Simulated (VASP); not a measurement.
Write the native input for VASP 6.6.1 that does the following.

| Quantity | Value |
| --- | --- |
| Task | single point |
| Functional | PBE |
| Potentials or basis | VASP PAW PBE potentials, release 64 (Li_sv, K_sv, I) |
| Cutoff | 750 eV |
| k mesh | 4 × 4 × 4 |
| Occupations | gaussian, width 0.01 eV |
| Spin | no spin polarisation |
| Dipole correction | no |
| Further INCAR settings | ALGO = Normal; EDIFF = 1e-06; NBANDS = 21 |

The structure of KLiI2 lies in POSCAR:

```
KLiI2
1.0
    2.2862351297      1.3199584676      7.8059083286
   -2.2862351297      1.3199584676      7.8059083286
    0.0000000000     -2.6399169352      7.8059083286
Li K I
1 1 2
Direct
    1.0000000000      0.0000000000      0.0000000000
    0.5000000000      0.5000000000      0.5000000000
    0.2630813654      0.2630813654      0.2630813654
    0.7369186346      0.7369186346      0.7369186346
```

One way to write it, as run:

INCAR

```
ALGO     = Normal         # electronic algorithm
EDIFF    = 1E-6           # SCF threshold, eV
ENCUT    = 750            # plane-wave cutoff, eV
GGA      = PE             # functional
GGA_COMPAT= F            
ISIF     = 2              # what is computed and relaxed
ISMEAR   = 0              # smearing method
LASPH    = T              # aspherical terms in the spheres
LCHARG   = F              # write CHGCAR
LREAL    = F              # projectors in reciprocal space
LWAVE    = F              # write WAVECAR
NBANDS   = 21             # bands
NELM     = 120            # most SCF steps
PREC     = Accurate       # precision mode
SIGMA    = 0.01           # smearing width, eV
```

KPOINTS

```
k-points
0
Gamma
  4 4 4
```

Potentials or basis: VASP PAW PBE potentials, release 64 (Li_sv, K_sv, I).

Launch:

```bash
$ cat potpaw_PBE.64/Li_sv/POTCAR potpaw_PBE.64/K_sv/POTCAR potpaw_PBE.64/I/POTCAR > POTCAR
$ mpirun -np 1 vasp_std > vasp.out
```

Results of the run:

| Property | Result |
| --- | --- |
| Pressure | 0.3 GPa |
| Largest force | 0.071 eV/Å |
| Band gap on the k mesh | 3.85 eV |

Caveat: spin-orbit coupling is left out, which moves the levels of the heavy elements.

Wall time 3.2 min on 1 thread of Intel Xeon 8481C (shared host), peak memory 0.94 GiB.
